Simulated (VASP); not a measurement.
# CaO (P6_3/mmc) in VASP: further runs

The runs below take CaO through single point, relaxation of cell and atoms, with PBE.

All numbers are computed with VASP 6.6.1; they aren't measurements. Logs are shortened: lines on timing, memory, paths and dates and some standing lists are left out, and cuts for length are marked.

## Step 1: The cell of the first run

It takes space group P6_3/mmc (No. 194, hexagonal). Conventional cell: a = 3.336 Å, b = 3.336 Å, c = 5.841 Å, α = 90.00°, β = 90.00°, γ = 120.00°. Ca (site symmetry -6m2) has 6 O at 2.42 Å within 3.2 Å. O (site symmetry -3m) has 6 Ca at 2.42 Å and 2 O at 2.92 Å within 3.2 Å.

## Step 2: Single point, PBE

The input, INCAR:

```
SYSTEM = CaO
PREC = Accurate
ENCUT = 520
EDIFF = 1E-6
ISMEAR = 0
SIGMA = 0.02
LREAL = .False.
LASPH = .True.
NELM = 60
ALGO = Normal
ISIF = 2
LWAVE = .False.
LCHARG = .False.
GGA = PE
NBANDS = 24
```

The input, KPOINTS:

```
Automatic mesh
0
Gamma
  9 9 6
  0 0 0
```

The input, POSCAR:

```
CaO
1.0
    3.3362148434      0.0000000000      0.0000000000
   -1.6681074217      2.8892468069      0.0000000000
    0.0000000000      0.0000000000      5.8405444906
Ca O
2 2
Direct
    0.0000000000      0.0000000000      0.0000000000
    0.3333333333      0.6666666667      0.5000000000
    0.6666666667      0.3333333333      0.2500000000
    0.6666666667      0.3333333333      0.7500000000
```

Potentials or basis: VASP PAW PBE potentials, release 64 (Ca_sv, O).

Started as:

```
> cat potpaw_PBE.64/Ca_sv/POTCAR potpaw_PBE.64/O/POTCAR > POTCAR
> mpirun -np 1 vasp_std > vasp.out
```

OUTCAR:

```text
SYSTEM = CaO
   PREC = Accurate
   ENCUT = 520
   EDIFF = 1E-6
   ISMEAR = 0
   LREAL = .False.
   LASPH = .True.
   NELM = 60
   ISIF = 2
   GGA = PE

 ion  position               nearest neighbor table
   1  0.000  0.000  0.000-   3 2.42   4 2.42   3 2.42   4 2.42   3 2.42   4 2.42
   2  0.333  0.667  0.500-   3 2.42   4 2.42   3 2.42   4 2.42   3 2.42   4 2.42
   3  0.667  0.333  0.250-   2 2.42   1 2.42   2 2.42   1 2.42   1 2.42   2 2.42
   4  0.667  0.333  0.750-   2 2.42   1 2.42   2 2.42   1 2.42   1 2.42   2 2.42

  LATTYP: Found a hexagonal cell.
 ALAT       =     3.3362148434
 C/A-ratio  =     1.7506499925

  Lattice vectors:

 A1 = (   3.3362148434,   0.0000000000,   0.0000000000)
 A2 = (  -1.6681074217,   2.8892468069,   0.0000000000)
 A3 = (   0.0000000000,   0.0000000000,   5.8405444906)

Analysis of symmetry for initial positions (statically):
=====================================================================
 Subroutine PRICEL returns:
 Original cell was already a primitive cell.

 Routine SETGRP: Setting up the symmetry group for a
 hexagonal supercell.

 Subroutine GETGRP returns: Found 24 space group operations
 (whereof 12 operations were pure point group operations)
 out of a pool of 24 trial point group operations.

The static configuration has the point symmetry D_3h.
 The point group associated with its full space group is D_6h.

Analysis of symmetry for dynamics (positions and initial velocities):
=====================================================================
 Subroutine PRICEL returns:
 Original cell was already a primitive cell.

 Routine SETGRP: Setting up the symmetry group for a
 hexagonal supercell.

 Subroutine GETGRP returns: Found 24 space group operations
 (whereof 12 operations were pure point group operations)
 out of a pool of 24 trial point group operations.

The dynamic configuration has the point symmetry D_3h.
 The point group associated with its full space group is D_6h.

 Subroutine INISYM returns: Found 24 space group operations
 (whereof 12 operations are pure point group operations),
 and found     1 'primitive' translations

----------------------------------------------------------------------------------------

                                     Primitive cell

  volume of cell :      56.2979

  direct lattice vectors                    reciprocal lattice vectors
     3.336214843  0.000000000  0.000000000     0.299740888  0.173055482  0.000000000
    -1.668107422  2.889246807  0.000000000     0.000000000  0.346110965  0.000000000
     0.000000000  0.000000000  5.840544491     0.000000000  0.000000000  0.171216913

  length of vectors
     3.336214843  3.336214843  5.840544491     0.346110965  0.346110965  0.171216913

  position of ions in fractional coordinates (direct lattice)
     0.000000000  0.000000000  0.000000000
     0.333333333  0.666666667  0.500000000
     0.666666667  0.333333333  0.250000000
     0.666666667  0.333333333  0.750000000

  ion indices of the primitive-cell ions
   primitive index   ion index
                 1           1
                 2           2
                 3           3
                 4           4

----------------------------------------------------------------------------------------

 KPOINTS: Automatic mesh

Automatic generation of k-mesh.
 Grid dimensions read from file:
 generate k-points for:    9    9    6

 Generating k-lattice:

  Cartesian coordinates                     Fractional coordinates (reciprocal lattice)
     0.033304543  0.019228387  0.000000000     0.111111111  0.000000000  0.000000000
     0.000000000  0.038456774  0.000000000     0.000000000  0.111111111  0.000000000
     0.000000000  0.000000000  0.028536152     0.000000000  0.000000000  0.166666667

  Length of vectors
     0.038456774  0.038456774  0.028536152

  Shift w.r.t. Gamma in fractional coordinates (k-lattice)
     0.000000000  0.000000000  0.000000000

 Subroutine IBZKPT returns following result:
 ===========================================

 Found     48 irreducible k-points:

 Following reciprocal coordinates:
            Coordinates               Weight
  0.000000  0.000000  0.000000      1.000000
  0.111111 -0.000000  0.000000      6.000000
  0.222222  0.000000  0.000000      6.000000
  0.333333  0.000000  0.000000      6.000000
  0.444444  0.000000  0.000000      6.000000
  0.111111  0.111111  0.000000      6.000000
[... 16 lines left out ...]
  0.333333  0.222222  0.166667     24.000000
  0.333333  0.333333  0.166667      4.000000
 [... further k-points ...]
   k-points           NKPTS =     48   k-points in BZ     NKDIM =     48   number of bands    NBANDS=     24
   number of dos      NEDOS =    301   number of ions     NIONS =      4
   total plane-waves  NPLWV =  37632
   dimension x,y,z NGX =    28 NGY =   28 NGZ =   48
   dimension x,y,z NGXF=    56 NGYF=   56 NGZF=   96
   ions per type =               2   2
   NGX,Y,Z   is equivalent  to a cutoff of  13.95, 13.95, 13.66 a.u.
   NGXF,Y,Z  is equivalent  to a cutoff of  27.91, 27.91, 27.33 a.u.
 SYSTEM =  CaO
   PREC   = accura    normal or accurate (medium, high low for compatibility)
   ISTART =      0    job   : 0-new  1-cont  2-samecut
   ICHARG =      2    charge: 1-file 2-atom 10-const
   ISPIN  =      1    spin polarized calculation?
   LNONCOLLINEAR =      F non collinear calculations
   LSORBIT =      F    spin-orbit coupling
   LASPH  =      T    aspherical Exc in radial PAW
   ENCUT  =  520.0 eV  38.22 Ry    6.18 a.u.   6.20  6.20 10.86*2*pi/ulx,y,z
   NELM   =     60;   NELMIN=  2; NELMDL= -5     # of ELM steps
   EDIFF  = 0.1E-05   stopping-criterion for ELM
   LREAL  =      F    real-space projection
   EDIFFG = 0.1E-04   stopping-criterion for IOM
   NSW    =      0    number of steps for IOM
   IBRION =     -1    ionic relax: 0-MD 1-quasi-New 2-CG
   NFREE  =      0    steps in history (QN), initial steepest desc. (CG)
   ISIF   =      2    stress and relaxation
   ISYM   =      2    0-nonsym 1-usesym 2-fastsym
   POTIM  = 0.5000    time-step for ionic-motion
   TEBEG  =    0.0;   TEEND  =   0.0 temperature during run
   PSTRESS=    0.0 pullay stress
   NELECT =      32.0000    total number of electrons
   NUPDOWN=      -1.0000    fix difference up-down
   EMIN   =  10.00;   EMAX   =-10.00  energy-range for DOS
   EFERMI =   0.00;   METHOD = LEGACY
   ISMEAR =     0;   SIGMA  =   0.02  broadening in eV -4-tet -1-fermi 0-gaus
   EFERMI_NEDOS =   21; number of points for ismear=-14 and -15
   IALGO  =     38    algorithm
   IMIX   =      4    mixing-type and parameters
     AMIX     =   0.40;   BMIX     =  1.00
     AMIX_MAG =   1.60;   BMIX_MAG =  1.00
  volume/ion in A,a.u.               =      14.07        94.98
  Fermi-wavevector in a.u.,A,eV,Ry     =   1.356108  2.562672 25.021494  1.839028
  Thomas-Fermi vector in A             =   2.483139
   LORBIT       =      0    0 simple, 1 ext, 2 COOP (PROOUT), +10 PAW based schemes
   GGA     = PE    functional components
   LHFCALC =     F    Hartree Fock is set to
   AEXX    =    0.0000 exact exchange contribution
   IVDW    =     0    specifies the selected vdW correction
   LEPSILON=     F    determine dielectric tensor
   LRPA    =     F    only Hartree local field effects (RPA)
 non-spin polarized calculation
 Gauss-broadening in eV      SIGMA  =   0.02
  energy-cutoff  :      520.00
  volume of cell :       56.30
 maximum number of plane-waves:      1534
 NGX is ok and might be reduce to    28

 number of electron      31.9999998 magnetization

 Free energy of the ion-electron system (eV)
  ---------------------------------------------------
  ext. energy  EPLUGINS =         0.00000000
  ---------------------------------------------------
  free energy    TOTEN  =       -25.08421748 eV

  energy without entropy =      -25.08421748  energy(sigma->0) =      -25.08421748

 E-fermi :   2.9933     XC(G=0): -10.3917

 val. band max:        2.8607189639   @ k =   0.0000   0.0000   0.0000
 cond. band min:       6.0818604185   @ k =   0.4444   0.0000   0.0000
 fundamental gap:      3.2211414546
 Fermi energy:         2.9933260728

 k-point     1 :       0.0000    0.0000    0.0000
  band No.  band energies     occupation
      1     -35.4535      2.00000
      2     -35.3785      2.00000
      3     -17.1998      2.00000
      4     -16.2626      2.00000
      5     -16.2626      2.00000
      6     -16.2292      2.00000
[... 16 lines left out ...]
     23       9.6869      0.00000
     24      10.6192      0.00000

 k-point     2 :       0.1111   -0.0000    0.0000
  band No.  band energies     occupation
      1     -35.4421      2.00000
      2     -35.3714      2.00000
      3     -17.1367      2.00000
      4     -16.3795      2.00000
      5     -16.3184      2.00000
      6     -16.2872      2.00000
[... 16 lines left out ...]
     23       9.8727      0.00000
     24      10.4163      0.00000

 k-point     3 :       0.2222    0.0000    0.0000
  band No.  band energies     occupation
      1     -35.4126      2.00000
      2     -35.3540      2.00000
      3     -16.9641      2.00000
      4     -16.6939      2.00000
      5     -16.4790      2.00000
      6     -16.3405      2.00000
[... 16 lines left out ...]
     23      10.3043      0.00000
     24      10.4626      0.00000

 k-point     4 :       0.3333    0.0000    0.0000
  band No.  band energies     occupation
      1     -35.3772      2.00000
      2     -35.3358      2.00000
      3     -17.0036      2.00000
      4     -16.7319      2.00000
      5     -16.6540      2.00000
      6     -16.3958      2.00000
[... 16 lines left out ...]
     23      10.7783      0.00000
     24      11.0426      0.00000

 k-point     5 :       0.4444    0.0000    0.0000
  band No.  band energies     occupation
      1     -35.3513      2.00000
      2     -35.3265      2.00000
      3     -17.1863      2.00000
      4     -16.7651      2.00000
      5     -16.5194      2.00000
      6     -16.4302      2.00000
[... 16 lines left out ...]
     23      11.4362      0.00000
     24      11.4893      0.00000

 k-point     6 :       0.1111    0.1111    0.0000
  band No.  band energies     occupation
      1     -35.4217      2.00000
      2     -35.3592      2.00000
      3     -17.0189      2.00000
      4     -16.5904      2.00000
      5     -16.4452      2.00000
      6     -16.3069      2.00000
[... 16 lines left out ...]
     23      10.1996      0.00000
     24      10.2625      0.00000
[... 379 lines left out ...]
 k-point    21 :       0.4444    0.1111    0.1667
  band No.  band energies     occupation
      1     -35.3424      2.00000
      2     -35.3259      2.00000
      3     -17.1742      2.00000
      4     -16.8093      2.00000
      5     -16.4929      2.00000
      6     -16.4202      2.00000
[... 16 lines left out ...]
     23      11.2152      0.00000
     24      11.4050      0.00000

 k-point    22 :       0.2222    0.2222    0.1667
  band No.  band energies     occupation
      1     -35.3585      2.00000
      2     -35.3308      2.00000
      3     -17.0309      2.00000
      4     -16.7636      2.00000
      5     -16.5338      2.00000
      6     -16.4740      2.00000
[... 16 lines left out ...]
     23      11.0657      0.00000
     24      11.2095      0.00000

 k-point    23 :       0.3333    0.2222    0.1667
  band No.  band energies     occupation
      1     -35.3379      2.00000
      2     -35.3244      2.00000
      3     -17.1165      2.00000
      4     -16.7458      2.00000
      5     -16.5780      2.00000
      6     -16.4901      2.00000
[... 16 lines left out ...]
     23      11.2500      0.00000
     24      11.3434      0.00000

 k-point    24 :       0.3333    0.3333    0.1667
  band No.  band energies     occupation
      1     -35.3264      2.00000
      2     -35.3264      2.00000
      3     -17.1056      2.00000
      4     -16.6441      2.00000
      5     -16.6441      2.00000
      6     -16.6333      2.00000
[... 16 lines left out ...]
     23      11.2906      0.00000
     24      11.2906      0.00000

 [... further k-points ...]

------------------------ aborting loop because EDIFF is reached ----------------------------------------

  FORCE on cell =-STRESS in cart. coord.  units (eV):
  Direction    XX          YY          ZZ          XY          YZ          ZX
  --------------------------------------------------------------------------------------
  -------------------------------------------------------------------------------------
  Total        0.1813365      0.1813365      0.2152081      0.0000000     -0.0000000     -0.0000000
  in kB        5.1606425      5.1606425      6.1245921      0.0000000     -0.0000000     -0.0000000
  external PRESSURE =       5.4819591 kB  Pullay stress =       0.0000000 kB

 VOLUME and BASIS-vectors are now :
 -----------------------------------------------------------------------------
  energy-cutoff  :      520.00
  volume of cell :       56.30
      direct lattice vectors                 reciprocal lattice vectors
     3.336214843  0.000000000  0.000000000     0.299740888  0.173055482  0.000000000
    -1.668107422  2.889246807  0.000000000     0.000000000  0.346110965  0.000000000
     0.000000000  0.000000000  5.840544491     0.000000000  0.000000000  0.171216913

 POSITION                                       TOTAL-FORCE (eV/Angst)
 -----------------------------------------------------------------------------------
      0.00000      0.00000      0.00000         0.000000     -0.000000      0.000000
     -0.00000      1.92616      2.92027         0.000000     -0.000000      0.000000
      1.66811      0.96308      1.46014        -0.000000     -0.000000     -0.000000
      1.66811      0.96308      4.38041         0.000000      0.000000     -0.000000
 -----------------------------------------------------------------------------------
    total drift:                                0.000000     -0.000000      0.000000

  FREE ENERGIE OF THE ION-ELECTRON SYSTEM (eV)
  ---------------------------------------------------
  free  energy   TOTEN  =       -25.0842174797 eV

  energy  without entropy=      -25.0842174797  energy(sigma->0) =      -25.08421748
```

It took 30 s on 1 thread of Intel Xeon 6975P-C (Granite Rapids), shared host; peak memory 0.21 GiB.

What came out:

| Property | Result |
| --- | --- |
| Free energy | -25.0842 eV |
| Pressure | 0.5 GPa |
| Band gap on the k mesh | 3.22 eV (least direct gap 3.50 eV) |

A k mesh can miss the band edges.

(Part 1 of 3 ends here.)
